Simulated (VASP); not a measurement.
# Al7FeO12 (P1) in VASP: single point with PBEsol+U

Aim: the single point of Al7FeO12 with PBEsol+U.

Everything below comes from runs of VASP 6.6.1. Logs are shortened: lines on timing, memory, paths and dates and some standing lists are left out, and cuts for length are marked.

## (1) The cell of the first run

The typed cell holds 20 atoms: a = 10.253 Å, b = 5.127 Å, c = 5.127 Å, α = 55.25°, β = 55.25°, γ = 55.25°.

## (2) Single point, PBEsol+U, collinear spin, ferromagnetic start

Contents of INCAR:

```
PREC = Accurate
ENCUT = 520
EDIFF = 1E-7
ISMEAR = 0
SIGMA = 0.05
LREAL = Auto
LASPH = True
NELM = 150
ALGO = Normal
ISIF = 2
LWAVE = False
LCHARG = False
ISPIN = 2
MAGMOM = 2.6 0 0 0 0 0 0 0 0 -0.03 0.07 0 -0.03 0 0.1 -0.01 0 -0.03 -0.02 0
LORBIT = 11
LMAXMIX = 4
LDAU = True
LDAUTYPE = 2
LDAUL = 2 -1 -1
LDAUU = 4 0 0
LDAUJ = 0 0 0
LDAUPRINT = 1
GGA = PS
NBANDS = 70
```

Contents of KPOINTS:

```
Automatic mesh
0
Gamma
  2 4 4
```

Contents of POSCAR:

```
Al7FeO12
1.0
    4.7540000000      2.7447232000      8.6600000000
   -2.3770000000      1.3723616000      4.3300000000
    0.0000000000     -2.7447232000      4.3300000000
Fe Al O
1 7 12
Direct
    0.4291175000      0.8586560912      0.8601203368
    0.9265515200      0.8533130741      0.8511895457
    0.3228574114      0.6557115396      0.6523493991
    0.8273716776      0.6441611822      0.6480939045
    0.0719360200      0.1514144116      0.1493983691
    0.5754515188      0.1437415246      0.1458819916
    0.1732481491      0.3558139040      0.3523204864
    0.6786882980      0.3474642283      0.3512763345
    0.0277084876      0.4449185032      0.7499054244
    0.5289057585      0.4289618099      0.7523725198
    0.3754050429      0.0570535989      0.4284320759
    0.8757642650      0.0558797233      0.4450936284
    0.2145424636      0.7555570594      0.0585390494
    0.7222131575      0.7470840088      0.0545635759
    0.4730491170      0.5341420187      0.2718950679
    0.9695151316      0.5580532565      0.2508662509
    0.1246356654      0.9470647196      0.5539699184
    0.6368392343      0.9380778116      0.5385386938
    0.2675966450      0.2715730523      0.9451510239
    0.7786029368      0.2513584820      0.9400424035
```

Potentials or basis: VASP PAW PBE potentials, release 64 (Fe, Al, O).

The run is started by

```
$ cat potpaw_PBE.64/Fe/POTCAR potpaw_PBE.64/Al/POTCAR potpaw_PBE.64/O/POTCAR > POTCAR
$ mpirun -np 1 vasp_std > vasp.out
```

OUTCAR:

```text
PREC = Accurate
   ENCUT = 520
   EDIFF = 1E-7
   ISMEAR = 0
   LREAL = Auto
   LASPH = True
   NELM = 150
   ISIF = 2
   ISPIN = 2
   LORBIT = 11
   GGA = PS

 ion  position               nearest neighbor table
   1  0.429  0.859  0.860-  18 1.91  19 1.91  15 1.91  13 2.08  10 2.09  11 2.10   3 2.70   6 2.82
                             5 2.82   6 2.82   3 3.19   4 3.20   3 3.21
   2  0.927  0.853  0.851-  20 1.85  16 1.85  17 1.85  12 1.96   9 1.97  14 1.98   4 2.64   6 2.78
                             5 2.78   5 2.78   4 3.20   3 3.22   4 3.22
   3  0.323  0.656  0.652-  19 1.84  15 1.85  17 1.86  11 1.93  13 1.94  10 1.96   1 2.70   7 2.78
                             7 2.78   8 2.82   1 3.19   1 3.21   2 3.22
   4  0.827  0.644  0.648-  18 1.83  16 1.84  20 1.84   9 1.94  14 1.96  12 1.97   2 2.64   7 2.74
                             8 2.79   8 2.79   1 3.20   2 3.20   2 3.22
   5  0.072  0.151  0.149-  12 1.84  13 1.84   9 1.85  19 1.94  16 1.96  17 1.96   7 2.64   2 2.78
                             2 2.78   1 2.82   8 3.19   7 3.22   7 3.22
   6  0.575  0.144  0.146-  10 1.84  14 1.85  11 1.85  18 1.96  15 1.96  20 1.97   8 2.67   2 2.78
                             1 2.82   1 2.82   8 3.21   8 3.22   7 3.25
   7  0.173  0.356  0.352-  13 1.84   9 1.85  11 1.85  19 1.93  17 1.96  16 1.97   5 2.64   4 2.74
                             3 2.78   3 2.78   5 3.22   5 3.22   6 3.25
   8  0.679  0.347  0.351-  12 1.84  10 1.85  14 1.85  15 1.94  18 1.94  20 1.97   6 2.67   4 2.79
                             4 2.79   3 2.82   5 3.19   6 3.21   6 3.22
   9  0.028  0.445  0.750-   7 1.85   5 1.85   4 1.94   2 1.97
  10  0.529  0.429  0.752-   6 1.84   8 1.85   3 1.96   1 2.09
  11  0.375  0.057  0.428-   7 1.85   6 1.85   3 1.93   1 2.10
  12  0.876  0.056  0.445-   5 1.84   8 1.84   2 1.96   4 1.97
  13  0.215  0.756  0.059-   7 1.84   5 1.84   3 1.94   1 2.08
  14  0.722  0.747  0.055-   6 1.85   8 1.85   4 1.96   2 1.98
  15  0.473  0.534  0.272-   3 1.85   1 1.91   8 1.94   6 1.96
  16  0.970  0.558  0.251-   4 1.84   2 1.85   5 1.96   7 1.97
  17  0.125  0.947  0.554-   2 1.85   3 1.86   7 1.96   5 1.96
  18  0.637  0.938  0.539-   4 1.83   1 1.91   8 1.94   6 1.96
  19  0.268  0.272  0.945-   3 1.84   1 1.91   7 1.93   5 1.94
  20  0.779  0.251  0.940-   4 1.84   2 1.85   8 1.97   6 1.97

  LATTYP: Found a base centered monoclinic cell.
 ALAT       =     9.0845531184
 B/A-ratio  =     0.5233058759
 C/A-ratio  =     0.9063923615
 COS(beta)  =    -0.3021307872

  Lattice vectors:

 A1 = (  -2.3770000000,   1.3723616000,   4.3300000000)
 A2 = (   0.0000000000,  -2.7447232000,   4.3300000000)
 A3 = (   7.1310000000,   4.1170848000,   0.0000000000)

Analysis of symmetry for initial positions (statically):
=====================================================================
 Subroutine PRICEL returns:
 Original cell was already a primitive cell.

 Routine SETGRP: Setting up the symmetry group for a
 base centered monoclinic supercell.

 Subroutine GETGRP returns: Found  1 space group operations
 (whereof  1 operations were pure point group operations)
 out of a pool of  4 trial point group operations.

The static configuration has the point symmetry C_1 .

Analysis of symmetry for dynamics (positions and initial velocities):
=====================================================================
 Subroutine PRICEL returns:
 Original cell was already a primitive cell.

 Routine SETGRP: Setting up the symmetry group for a
 base centered monoclinic supercell.

 Subroutine GETGRP returns: Found  1 space group operations
 (whereof  1 operations were pure point group operations)
 out of a pool of  4 trial point group operations.

The dynamic configuration has the point symmetry C_1 .

Analysis of structural, dynamic, and magnetic symmetry:
=====================================================================
 Subroutine PRICEL returns:
 Original cell was already a primitive cell.

 Routine SETGRP: Setting up the symmetry group for a
 base centered monoclinic supercell.

 Subroutine GETGRP returns: Found  1 space group operations
 (whereof  1 operations were pure point group operations)
 out of a pool of  4 trial point group operations.

The overall configuration has the point symmetry C_1 .

 Subroutine INISYM returns: Found  1 space group operations
 (whereof  1 operations are pure point group operations),
[... 188 lines left out ...]

atom =   1  type =  1  l = 2

 onsite density matrix

spin component  1

  1.0174  0.0396 -0.0002 -0.0041 -0.0006
  0.0396  1.0291  0.0001  0.0010 -0.0055
 -0.0002  0.0001  0.9863  0.0000 -0.0001
 -0.0041  0.0010  0.0000  1.0298 -0.0391
 -0.0006 -0.0055 -0.0001 -0.0391  1.0163

spin component  2

  0.1682  0.1070  0.0002 -0.0177 -0.0006
  0.1070  0.2122  0.0007  0.0018 -0.0189
  0.0002  0.0007  0.0942 -0.0006 -0.0001
 -0.0177  0.0018 -0.0006  0.2147 -0.1060
 -0.0006 -0.0189 -0.0001 -0.1060  0.1649

 occupancies and eigenvectors

  o =  0.0792  v =  0.0000  0.0000  0.0000  0.0000  0.0000  0.6714 -0.4907  0.0354  0.3968  0.3871      0.0000  0.0000  0.0000  0.0000  0.0000  0.0000  0.0000  0.0000  0.0000  0.0000
  o =  0.0796  v =  0.0000  0.0000  0.0000  0.0000  0.0000 -0.3833  0.4003  0.0074  0.4787  0.6809      0.0000  0.0000  0.0000  0.0000  0.0000  0.0000  0.0000  0.0000  0.0000  0.0000
  o =  0.0942  v =  0.0000  0.0000  0.0000  0.0000  0.0000  0.0232 -0.0119 -0.9993  0.0159  0.0197      0.0000  0.0000  0.0000  0.0000  0.0000  0.0000  0.0000  0.0000  0.0000  0.0000
  o =  0.2989  v =  0.0000  0.0000  0.0000  0.0000  0.0000  0.4562  0.4557  0.0037 -0.6304  0.4322      0.0000  0.0000  0.0000  0.0000  0.0000  0.0000  0.0000  0.0000  0.0000  0.0000
  o =  0.3023  v =  0.0000  0.0000  0.0000  0.0000  0.0000 -0.4400 -0.6255 -0.0014 -0.4644  0.4465      0.0000  0.0000  0.0000  0.0000  0.0000  0.0000  0.0000  0.0000  0.0000  0.0000
  o =  0.9829  v =  0.7477 -0.6330  0.0602  0.1633  0.0998  0.0000  0.0000  0.0000  0.0000  0.0000      0.0000  0.0000  0.0000  0.0000  0.0000  0.0000  0.0000  0.0000  0.0000  0.0000
  o =  0.9831  v = -0.1001  0.1627  0.0077  0.6224  0.7590  0.0000  0.0000  0.0000  0.0000  0.0000      0.0000  0.0000  0.0000  0.0000  0.0000  0.0000  0.0000  0.0000  0.0000  0.0000
  o =  0.9863  v =  0.0441 -0.0370 -0.9982  0.0158  0.0110  0.0000  0.0000  0.0000  0.0000  0.0000      0.0000  0.0000  0.0000  0.0000  0.0000  0.0000  0.0000  0.0000  0.0000  0.0000
  o =  1.0618  v =  0.4552  0.4532 -0.0012 -0.6104  0.4635  0.0000  0.0000  0.0000  0.0000  0.0000      0.0000  0.0000  0.0000  0.0000  0.0000  0.0000  0.0000  0.0000  0.0000  0.0000
  o =  1.0647  v = -0.4710 -0.6051 -0.0008 -0.4616  0.4461  0.0000  0.0000  0.0000  0.0000  0.0000      0.0000  0.0000  0.0000  0.0000  0.0000  0.0000  0.0000  0.0000  0.0000  0.0000

 number of electron     101.0000007 magnetization       5.0001295

 Free energy of the ion-electron system (eV)
  ---------------------------------------------------
  ext. energy  EPLUGINS =         0.00000000
  ---------------------------------------------------
  free energy    TOTEN  =      -155.37676897 eV

  energy without entropy =     -155.37676897  energy(sigma->0) =     -155.37676897

 E-fermi :   6.6112     XC(G=0): -12.0683

 val. band max:        6.3722713942   @ k =   0.5000   0.2500   0.2500
 cond. band min:       8.8769089932   @ k =   0.0000   0.0000   0.5000
 fundamental gap:      2.5046375990
 Fermi energy:         6.6111645630

 spin component 1

 k-point     1 :       0.0000    0.0000    0.0000
  band No.  band energies     occupation
      1     -13.4302      1.00000
      2     -12.3421      1.00000
      3     -12.1872      1.00000
      4     -11.0861      1.00000
      5     -10.9528      1.00000
      6     -10.8820      1.00000
[... 1289 lines left out ...]
     61      17.0674      0.00000
     62      17.1718      0.00000
 Fermi energy:         6.6111645630

 spin component 2

 k-point     1 :       0.0000    0.0000    0.0000
  band No.  band energies     occupation
      1     -13.3519      1.00000
      2     -12.2335      1.00000
      3     -12.0779      1.00000
      4     -10.9755      1.00000
      5     -10.7563      1.00000
      6     -10.7250      1.00000
[... 1289 lines left out ...]
     61      17.1522      0.00000
     62      17.3049      0.00000
 [bands above 62 left out]

------------------------ aborting loop because EDIFF is reached ----------------------------------------

  FORCE on cell =-STRESS in cart. coord.  units (eV):
  Direction    XX          YY          ZZ          XY          YZ          ZX
  --------------------------------------------------------------------------------------
  -------------------------------------------------------------------------------------
  Total        9.4454283      9.2268555      6.8044474      0.1146602     -0.0242291      0.0863413
  in kB       89.2822972     87.2162523     64.3185966      1.0838177     -0.2290242      0.8161351
  external PRESSURE =      80.2723821 kB  Pullay stress =       0.0000000 kB

 VOLUME and BASIS-vectors are now :
 -----------------------------------------------------------------------------
  energy-cutoff  :      520.00
  volume of cell :      169.50
      direct lattice vectors                 reciprocal lattice vectors
     4.754000000  2.744723200  8.660000000     0.105174590  0.060722577  0.038491147
    -2.377000000  1.372361600  4.330000000    -0.210349180  0.121445155  0.076982294
     0.000000000 -2.744723200  4.330000000     0.000000000 -0.242890309  0.076982294

 POSITION                                       TOTAL-FORCE (eV/Angst)
 -----------------------------------------------------------------------------------
     -0.00100     -0.00460     11.15846         0.007951     -0.003558     -0.233087
      2.37650      1.37790     15.40443         0.000983     -0.001075     -0.000274
     -0.02376     -0.00449      8.45985        -0.005658      0.010762      0.019878
      2.40215      1.37609     12.76050         0.006029     -0.007798      0.006239
     -0.01793     -0.00482      1.92549         0.017455      0.011678      0.000625
      2.39402      1.37631      6.23748        -0.021326     -0.013043      0.007741
[... 12 lines left out ...]
      0.62663     -1.48700      7.58580         0.210348      0.015300     -0.058511
      3.10400     -0.09815     11.90147         0.002416     -0.012929     -0.001140
 -----------------------------------------------------------------------------------
    total drift:                               -0.008213     -0.004346      0.007157

  FREE ENERGIE OF THE ION-ELECTRON SYSTEM (eV)
  ---------------------------------------------------
  free  energy   TOTEN  =      -155.3767689729 eV

  energy  without entropy=     -155.3767689729  energy(sigma->0) =     -155.37676897

 total charge

# of ion       s       p       d       tot
------------------------------------------
    1        0.417   0.631   5.902   6.950
    2        0.315   0.410   0.000   0.725
    3        0.315   0.417   0.000   0.732
    4        0.319   0.423   0.000   0.741
    5        0.316   0.417   0.000   0.733
    6        0.315   0.413   0.000   0.728
[... 12 lines left out ...]
   19        1.550   3.614   0.000   5.164
   20        1.543   3.633   0.000   5.176
--------------------------------------------------
tot         21.178  47.018   5.902  74.098

 magnetization (x)

# of ion       s       p       d       tot
------------------------------------------
    1        0.016   0.034   4.218   4.268
    2       -0.000  -0.000   0.000  -0.000
    3        0.001   0.002   0.000   0.003
    4        0.001   0.002   0.000   0.002
    5        0.000   0.000   0.000   0.001
    6        0.001  -0.000   0.000   0.001
[... 12 lines left out ...]
   19        0.005   0.106   0.000   0.111
   20        0.000   0.004   0.000   0.004
--------------------------------------------------
tot          0.054   0.598   4.218   4.871
```

Run time: 59 min. Hardware: 1 thread of Intel Xeon 8259CL, shared host; peak memory 0.62 GiB.

Results:

```
Free energy                                           : -155.3768 eV
Pressure                                              : 8.0 GPa
Largest force                                         : 0.233 eV/Å
Band gap on the k mesh                                : 2.50 eV (least direct gap 2.55 eV)
Net moment                                            : 5.00 μB per cell
Site moments                                          : Fe +4.27; Al -0.00, +0.00, +0.01 (each value once); O +0.00, +0.08, +0.07, +0.01, +0.11 (each value once) μB
Valence electrons inside the program's atomic spheres : Fe 6.95; Al 0.72, 0.73, 0.74 (each value once); O 5.18, 5.15, 5.16, 5.17 (each value once)
```

Forces on the atoms (eV/Å):
```
Fe   0.008 -0.004 -0.233
Al   0.001 -0.001  0.000
Al  -0.006  0.011  0.020
Al   0.006 -0.008  0.006
Al   0.017  0.012  0.001
Al  -0.021 -0.013  0.008
Al   0.003 -0.015  0.006
Al  -0.004  0.013  0.004
O   -0.008 -0.003  0.002
O   -0.106  0.008  0.120
O    0.049 -0.087  0.126
O    0.000 -0.009 -0.008
O    0.057  0.094  0.123
O    0.007  0.006  0.006
O   -0.118  0.174 -0.059
O    0.008  0.006 -0.002
O   -0.002  0.002  0.003
O   -0.106 -0.189 -0.063
O    0.210  0.015 -0.059
O    0.002 -0.013 -0.001
```

Stress tensor (GPa, compression positive):
```
 8.93  0.11  0.08
 0.11  8.72 -0.02
 0.08 -0.02  6.43
```

Levels at points of the mesh, in eV from the valence-band top:
Spin up:
```
           k point  band 51  band 52  band 53  band 54  band 55  band 56
(0.00, 0.00, 0.00)    -0.54    -0.12     0.00     5.74     8.58     8.88
(0.50, 0.00, 0.00)    -0.66    -0.08    -0.01     6.94     7.03     9.48
(0.00, 0.50, 0.00)    -0.77    -0.29    -0.11     8.83     8.99     9.18
(0.00, 0.00, 0.50)    -0.84    -0.22    -0.15     8.82     8.96     9.18
(0.50, 0.50, 0.00)    -0.84    -0.25    -0.08     8.53     8.64     9.24
(0.50, 0.00, 0.50)    -0.85    -0.33    -0.13     8.42     8.69     9.36
(0.00, 0.50, 0.50)    -0.82    -0.16    -0.06     8.10     8.21     9.27
(0.50, 0.50, 0.50)    -0.99    -0.38    -0.22     8.49     8.58     9.26
```
Spin down:
```tsv
k point	band 44	band 45	band 46	band 47	band 48	band 49	band 50	band 51	band 52	band 53
(0.00, 0.00, 0.00)	-0.86	-0.81	-0.55	-0.54	-0.51	2.55	2.64	2.71	3.43	3.58
(0.50, 0.00, 0.00)	-1.00	-0.77	-0.67	-0.67	-0.65	2.56	2.66	2.71	3.44	3.52
(0.00, 0.50, 0.00)	-1.35	-1.32	-0.90	-0.79	-0.71	2.53	2.57	2.66	3.38	3.54
(0.00, 0.00, 0.50)	-1.38	-1.32	-0.84	-0.82	-0.76	2.50	2.61	2.65	3.38	3.53
(0.50, 0.50, 0.00)	-1.27	-1.09	-0.99	-0.86	-0.75	2.53	2.58	2.62	3.45	3.52
(0.50, 0.00, 0.50)	-1.30	-0.99	-0.95	-0.85	-0.76	2.51	2.62	2.63	3.36	3.57
(0.00, 0.50, 0.50)	-1.06	-1.04	-0.86	-0.84	-0.79	2.58	2.67	2.74	3.39	3.48
(0.50, 0.50, 0.50)	-1.22	-1.15	-1.05	-1.00	-0.93	2.63	2.68	2.75	3.35	3.43
```

Eigenvalues of the final occupation matrices:
```csv
site,spin,trace,eigenvalues
site 1 d,1,5.08,0.98 0.98 0.99 1.06 1.06
site 1 d,2,0.85,0.08 0.08 0.09 0.30 0.30
```

Caveat: the cell stands under pressure; the PAW data sets were made with another functional, which shifts forces and pressure a little; a cell with one magnetic atom can't hold antiferromagnetic order, which such compounds often take. A k mesh can miss the band edges.
